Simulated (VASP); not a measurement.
# Ti (P6_3/mmc) in VASP: further runs

The runs below take Ti through single point, with r2SCAN.

Program: VASP 6.6.1. These are calculated values, not measurements. Logs are shortened: lines on timing, memory, paths and dates and some standing lists are left out, and cuts for length are marked.

## Step 1: The cell of the first run

The structure is hexagonal, space group P6_3/mmc (No. 194). Conventional cell: a = 2.931 Å, b = 2.931 Å, c = 9.371 Å, α = 90.00°, β = 90.00°, γ = 120.00°. Ti (site symmetry -3m) has 12 Ti at 2.89 to 2.93 Å within 3.8 Å. Ti (site symmetry -6m2) has 12 Ti at 2.89 to 2.93 Å within 3.8 Å.

## Step 2: Single point, r2SCAN

Contents of POSCAR:

```
Ti
1.0
    2.9310645470      0.0000000000      0.0000000000
   -1.4655322735      2.5383763578      0.0000000000
    0.0000000000      0.0000000000      9.3710126135
Ti
4
Direct
    0.0000000000      0.0000000000      0.0000000000
    1.0000000000      0.0000000000      0.5000000000
    0.3333333333      0.6666666667      0.2500000000
    0.6666666667      0.3333333333      0.7500000000
```

Contents of INCAR.step1:

```
ALGO = Normal
EDIFF = 1E-4
ENCUT = 520
GGA = PE
ISMEAR = -1
LASPH = T
LCHARG = F
LREAL = F
LWAVE = T
NBANDS = 32
NELM = 80
PREC = Accurate
SIGMA = 0.1
```

Contents of INCAR.step2:

```
ALGO = Normal
EDIFF = 1E-6
ENCUT = 520
ISIF = 2
ISMEAR = -1
ISTART = 1
LASPH = T
LCHARG = T
LELF = T
LMIXTAU = T
LREAL = F
LVHAR = T
LWAVE = F
METAGGA = R2SCAN
NBANDS = 32
NELM = 80
PREC = Accurate
SIGMA = 0.1
```

Contents of KPOINTS:

```
k-points
0
Gamma
  12 12 4
```

Potentials or basis: VASP PAW PBE potentials, release 64 (Ti_sv).

Run with:

```
cat potpaw_PBE.64/Ti_sv/POTCAR > POTCAR
cp INCAR.step1 INCAR
mpirun -np 1 vasp_std > vasp.out
cp INCAR.step2 INCAR
mpirun -np 1 vasp_std > vasp.out
```

OUTCAR:

```text
EDIFF = 1E-6
   ENCUT = 520
   ISIF = 2
   ISMEAR = -1
   ISTART = 1
   LASPH = T
   LREAL = F
   METAGGA = R2SCAN
   NELM = 80
   PREC = Accurate

 ion  position               nearest neighbor table
   1  0.000  0.000  0.000-   3 2.89   4 2.89   3 2.89   4 2.89   4 2.89   3 2.89
   2  0.000  0.000  0.500-   3 2.89   4 2.89   3 2.89   4 2.89   4 2.89   3 2.89
   3  0.333  0.667  0.250-   1 2.89   2 2.89   1 2.89   2 2.89   1 2.89   2 2.89
   4  0.667  0.333  0.750-   1 2.89   2 2.89   1 2.89   2 2.89   1 2.89   2 2.89

  LATTYP: Found a hexagonal cell.
 ALAT       =     2.9310645470
 C/A-ratio  =     3.1971362156

  Lattice vectors:

 A1 = (   2.9310645470,   0.0000000000,   0.0000000000)
 A2 = (  -1.4655322735,   2.5383763578,   0.0000000000)
 A3 = (   0.0000000000,   0.0000000000,   9.3710126135)

Analysis of symmetry for initial positions (statically):
=====================================================================
 Subroutine PRICEL returns:
 Original cell was already a primitive cell.

 Routine SETGRP: Setting up the symmetry group for a
 hexagonal supercell.

 Subroutine GETGRP returns: Found 24 space group operations
 (whereof 12 operations were pure point group operations)
 out of a pool of 24 trial point group operations.

The static configuration has the point symmetry D_3d.
 The point group associated with its full space group is D_6h.

Analysis of symmetry for dynamics (positions and initial velocities):
=====================================================================
 Subroutine PRICEL returns:
 Original cell was already a primitive cell.

 Routine SETGRP: Setting up the symmetry group for a
 hexagonal supercell.

 Subroutine GETGRP returns: Found 24 space group operations
 (whereof 12 operations were pure point group operations)
 out of a pool of 24 trial point group operations.

The dynamic configuration has the point symmetry D_3d.
 The point group associated with its full space group is D_6h.

 Subroutine INISYM returns: Found 24 space group operations
 (whereof 12 operations are pure point group operations),
 and found     1 'primitive' translations

----------------------------------------------------------------------------------------

                                     Primitive cell

  volume of cell :      69.7217

  direct lattice vectors                    reciprocal lattice vectors
     2.931064547  0.000000000  0.000000000     0.341172971  0.196976307  0.000000000
    -1.465532274  2.538376358  0.000000000     0.000000000  0.393952613  0.000000000
     0.000000000  0.000000000  9.371012613     0.000000000  0.000000000  0.106712054

  length of vectors
     2.931064547  2.931064547  9.371012613     0.393952613  0.393952613  0.106712054

  position of ions in fractional coordinates (direct lattice)
     0.000000000  0.000000000  0.000000000
     0.000000000  0.000000000  0.500000000
     0.333333333  0.666666667  0.250000000
     0.666666667  0.333333333  0.750000000

  ion indices of the primitive-cell ions
   primitive index   ion index
                 1           1
                 2           2
                 3           3
                 4           4

----------------------------------------------------------------------------------------

 KPOINTS: k-points

Automatic generation of k-mesh.
 Grid dimensions read from file:
 generate k-points for:   12   12    4

 Generating k-lattice:

  Cartesian coordinates                     Fractional coordinates (reciprocal lattice)
     0.028431081  0.016414692  0.000000000     0.083333333 -0.000000000  0.000000000
     0.000000000  0.032829384  0.000000000     0.000000000  0.083333333  0.000000000
     0.000000000  0.000000000  0.026678013     0.000000000  0.000000000  0.250000000

  Length of vectors
     0.032829384  0.032829384  0.026678013

  Shift w.r.t. Gamma in fractional coordinates (k-lattice)
     0.000000000  0.000000000  0.000000000

 Subroutine IBZKPT returns following result:
 ===========================================

 Found     57 irreducible k-points:

 Following reciprocal coordinates:
            Coordinates               Weight
  0.000000  0.000000  0.000000      1.000000
  0.083333 -0.000000  0.000000      6.000000
  0.166667 -0.000000  0.000000      6.000000
  0.250000 -0.000000  0.000000      6.000000
  0.333333 -0.000000  0.000000      6.000000
  0.416667 -0.000000  0.000000      6.000000
[... 16 lines left out ...]
  0.250000 -0.000000  0.250000     12.000000
  0.333333 -0.000000  0.250000     12.000000
 [... further k-points ...]
   k-points           NKPTS =     57   k-points in BZ     NKDIM =     57   number of bands    NBANDS=     32
   number of dos      NEDOS =    301   number of ions     NIONS =      4
   total plane-waves  NPLWV =  40320
   dimension x,y,z NGX =    24 NGY =   24 NGZ =   70
   dimension x,y,z NGXF=    48 NGYF=   48 NGZF=  140
   ions per type =               4
   NGX,Y,Z   is equivalent  to a cutoff of  13.61, 13.61, 12.42 a.u.
   NGXF,Y,Z  is equivalent  to a cutoff of  27.22, 27.22, 24.84 a.u.
 SYSTEM =  unknown system
   PREC   = accura    normal or accurate (medium, high low for compatibility)
   ISTART =      1    job   : 0-new  1-cont  2-samecut
   ICHARG =      0    charge: 1-file 2-atom 10-const
   ISPIN  =      1    spin polarized calculation?
   LNONCOLLINEAR =      F non collinear calculations
   LSORBIT =      F    spin-orbit coupling
   LASPH  =      T    aspherical Exc in radial PAW
   ENCUT  =  520.0 eV  38.22 Ry    6.18 a.u.   5.45  5.45 17.42*2*pi/ulx,y,z
   NELM   =     80;   NELMIN=  2; NELMDL=  0     # of ELM steps
   EDIFF  = 0.1E-05   stopping-criterion for ELM
   LREAL  =      F    real-space projection
   EDIFFG = 0.1E-04   stopping-criterion for IOM
   NSW    =      0    number of steps for IOM
   IBRION =     -1    ionic relax: 0-MD 1-quasi-New 2-CG
   NFREE  =      0    steps in history (QN), initial steepest desc. (CG)
   ISIF   =      2    stress and relaxation
   ISYM   =      2    0-nonsym 1-usesym 2-fastsym
   POTIM  = 0.5000    time-step for ionic-motion
   TEBEG  =    0.0;   TEEND  =   0.0 temperature during run
   PSTRESS=    0.0 pullay stress
   NELECT =      48.0000    total number of electrons
   NUPDOWN=      -1.0000    fix difference up-down
   EMIN   =  10.00;   EMAX   =-10.00  energy-range for DOS
   EFERMI =   0.00;   METHOD = LEGACY
   ISMEAR =    -1;   SIGMA  =   0.10  broadening in eV -4-tet -1-fermi 0-gaus
   EFERMI_NEDOS =   21; number of points for ismear=-14 and -15
   IALGO  =     38    algorithm
   IMIX   =      4    mixing-type and parameters
     AMIX     =   0.40;   BMIX     =  1.00
     AMIX_MAG =   1.60;   BMIX_MAG =  1.00
  volume/ion in A,a.u.               =      17.43       117.63
  Fermi-wavevector in a.u.,A,eV,Ry     =   1.445548  2.731690 28.430868  2.089610
  Thomas-Fermi vector in A             =   2.563718
   LORBIT       =      0    0 simple, 1 ext, 2 COOP (PROOUT), +10 PAW based schemes
   METAGGA = R2SCAN    functional components
   LHFCALC =     F    Hartree Fock is set to
   AEXX    =    0.0000 exact exchange contribution
   IVDW    =     0    specifies the selected vdW correction
   LEPSILON=     F    determine dielectric tensor
   LRPA    =     F    only Hartree local field effects (RPA)
 non-spin polarized calculation
  energy-cutoff  :      520.00
  volume of cell :       69.72
 maximum number of plane-waves:      1931
 NGX is ok and might be reduce to    24

 number of electron      47.9999991 magnetization

 Free energy of the ion-electron system (eV)
  ---------------------------------------------------
  ext. energy  EPLUGINS =         0.00000000
  ---------------------------------------------------
  free energy    TOTEN  =       -51.70634940 eV

  energy without entropy =      -51.52865348  energy(sigma->0) =      -51.61750144

 E-fermi :   8.2597     XC(G=0): -12.3881

 val. band max:        8.2485458479   @ k =   0.3333   0.3333   0.2500
 cond. band min:       8.2673327117   @ k =   0.2500   0.1667   0.0000
 fundamental gap:      0.0187868638
 Fermi energy:         8.2597004628

 k-point     1 :       0.0000    0.0000    0.0000
  band No.  band energies     occupation
      1     -50.8797      2.00000
      2     -50.8224      2.00000
      3     -50.7988      2.00000
      4     -50.7406      2.00000
      5     -26.4063      2.00000
      6     -26.0670      2.00000
[... 24 lines left out ...]
     31       9.5724      0.00000
     32       9.5724      0.00000

 k-point     2 :       0.0833   -0.0000    0.0000
  band No.  band energies     occupation
      1     -50.8725      2.00000
      2     -50.8172      2.00000
      3     -50.7936      2.00000
      4     -50.7375      2.00000
      5     -26.3905      2.00000
      6     -26.0726      2.00000
[... 24 lines left out ...]
     31       9.6140      0.00000
     32       9.6954      0.00000

 k-point     3 :       0.1667   -0.0000    0.0000
  band No.  band energies     occupation
      1     -50.8525      2.00000
      2     -50.8031      2.00000
      3     -50.7796      2.00000
      4     -50.7294      2.00000
      5     -26.3457      2.00000
      6     -26.0991      2.00000
[... 24 lines left out ...]
     31       9.9611      0.00000
     32      10.0502      0.00000

 k-point     4 :       0.2500   -0.0000    0.0000
  band No.  band energies     occupation
      1     -50.8241      2.00000
      2     -50.7838      2.00000
      3     -50.7602      2.00000
      4     -50.7195      2.00000
      5     -26.2812      2.00000
      6     -26.1668      2.00000
[... 654 lines left out ...]
     31       9.7976      0.00000
     32       9.9057      0.00000

 k-point    23 :       0.2500   -0.0000    0.2500
  band No.  band energies     occupation
      1     -50.8204      2.00000
      2     -50.7948      2.00000
      3     -50.7492      2.00000
      4     -50.7233      2.00000
      5     -26.2720      2.00000
      6     -26.2025      2.00000
[... 24 lines left out ...]
     31      10.1865      0.00000
     32      10.4709      0.00000

 k-point    24 :       0.3333   -0.0000    0.2500
  band No.  band energies     occupation
      1     -50.7907      2.00000
      2     -50.7717      2.00000
      3     -50.7335      2.00000
      4     -50.7143      2.00000
      5     -26.2681      2.00000
      6     -26.2274      2.00000
[... 24 lines left out ...]
     31      10.6356      0.00000
     32      11.0851      0.00000

 [... further k-points ...]

------------------------ aborting loop because EDIFF is reached ----------------------------------------

  FORCE on cell =-STRESS in cart. coord.  units (eV):
  Direction    XX          YY          ZZ          XY          YZ          ZX
  --------------------------------------------------------------------------------------
  -------------------------------------------------------------------------------------
  Total        0.1640320      0.1640320      0.1613237     -0.0000000      0.0000000     -0.0000000
  in kB        3.7693904      3.7693904      3.7071554     -0.0000000      0.0000000     -0.0000000
  external PRESSURE =       3.7486454 kB  Pullay stress =       0.0000000 kB

 VOLUME and BASIS-vectors are now :
 -----------------------------------------------------------------------------
  energy-cutoff  :      520.00
  volume of cell :       69.72
      direct lattice vectors                 reciprocal lattice vectors
     2.931064547  0.000000000  0.000000000     0.341172971  0.196976307  0.000000000
    -1.465532274  2.538376358  0.000000000     0.000000000  0.393952613  0.000000000
     0.000000000  0.000000000  9.371012613     0.000000000  0.000000000  0.106712054

 POSITION                                       TOTAL-FORCE (eV/Angst)
 -----------------------------------------------------------------------------------
      0.00000      0.00000      0.00000        -0.000000      0.000000     -0.000000
      0.00000      0.00000      4.68551        -0.000000      0.000000     -0.000000
     -0.00000      1.69225      2.34275         0.000000      0.000000      0.000000
      1.46553      0.84613      7.02826        -0.000000     -0.000000      0.000000
 -----------------------------------------------------------------------------------
    total drift:                               -0.000000      0.000000      0.000000

  FREE ENERGIE OF THE ION-ELECTRON SYSTEM (eV)
  ---------------------------------------------------
  free  energy   TOTEN  =       -51.7063494011 eV

  energy  without entropy=      -51.5286534753  energy(sigma->0) =      -51.61750144
```

It took 5 min on 1 thread of Intel Xeon 6975P-C (Granite Rapids), shared host; peak memory 0.25 GiB.

What came out:

```
Free energy            : -51.7063 eV
Pressure               : 0.4 GPa
Band gap on the k mesh : zero (bands 24 and 25 overlap by 1.26 eV)
```

Caveat: the PAW data sets were made with another functional, which shifts forces and pressure a little.

## Step 3: Single point, r2SCAN (15.34 Å³/atom)

This run uses another cell than the first one, of 15.34 Å³/atom.

Contents of POSCAR:

```
Ti
1.0
    2.8087921745      0.0000000000      0.0000000000
   -1.4043960872      2.4324853771      0.0000000000
    0.0000000000      0.0000000000      8.9800911834
Ti
4
Direct
    0.0000000000      0.0000000000      0.0000000000
    1.0000000000      0.0000000000      0.5000000000
    0.3333333333      0.6666666667      0.2500000000
    0.6666666667      0.3333333333      0.7500000000
```

Contents of INCAR.step1:

```
SYSTEM = Ti
  PREC = Accurate
  ENCUT = 520
  ISMEAR = -1
  SIGMA = 0.1
  LREAL = .False.
  LASPH = .True.
  NELM = 100
  NBANDS = 32
  GGA = PE
  ALGO = Normal
  EDIFF = 1E-4
  LWAVE = .True.
  LCHARG = .False.
```

Contents of INCAR.step2:

```
SYSTEM = Ti
  PREC = Accurate
  ENCUT = 520
  EDIFF = 1E-6
  ISMEAR = -1
  SIGMA = 0.1
  LREAL = .False.
  LASPH = .True.
  NELM = 100
  ALGO = Normal
  ISIF = 2
  LWAVE = .False.
  LCHARG = .False.
  METAGGA = R2SCAN
  LMIXTAU = .True.
  NBANDS = 32
  ISTART = 1
```

Contents of KPOINTS:

```
Automatic mesh
0
Gamma
  14 14 4
  0 0 0
```

Potentials or basis: VASP PAW PBE potentials, release 64 (Ti_sv).

Run with:

```
cat potpaw_PBE.64/Ti_sv/POTCAR > POTCAR
cp INCAR.step1 INCAR
mpirun -np 1 vasp_std > vasp.out
cp INCAR.step2 INCAR
mpirun -np 1 vasp_std > vasp.out
```

It took 5.3 min on 1 thread of Intel Xeon 6975P-C (Granite Rapids), shared host; peak memory 0.26 GiB.

Results (log left out):

| Quantity | Value |
| --- | --- |
| Free energy | -51.2415 eV |
| Pressure | 18.8 GPa |
| Band gap on the k mesh | zero (bands 24 and 25 overlap by 1.42 eV) |

Stress tensor (GPa, compression positive):
```
18.91  0.00  0.00
 0.00 18.91  0.00
 0.00  0.00 18.48
```

Levels at points of the mesh, in eV from the Fermi level:
```
           k point  band 20  band 21  band 22  band 23  band 24  band 25  band 26  band 27  band 28  band 29
(0.00, 0.00, 0.00)    -3.08     0.08     0.14     0.84     0.84     0.92     0.92     1.01     1.14     1.31
(0.50, 0.00, 0.00)    -2.19    -1.54    -1.49    -1.27    -0.10     0.12     0.79     1.40     1.76     2.31
(0.00, 0.00, 0.50)    -3.36     0.28     0.28     0.77     0.77     1.00     1.00     1.00     1.00     1.20
(0.50, 0.00, 0.50)    -2.72    -1.89    -1.89    -0.22    -0.22     0.91     0.91     1.20     1.20     1.75
```

Caveat: the cell stands under pressure; the PAW data sets were made with another functional, which shifts forces and pressure a little.
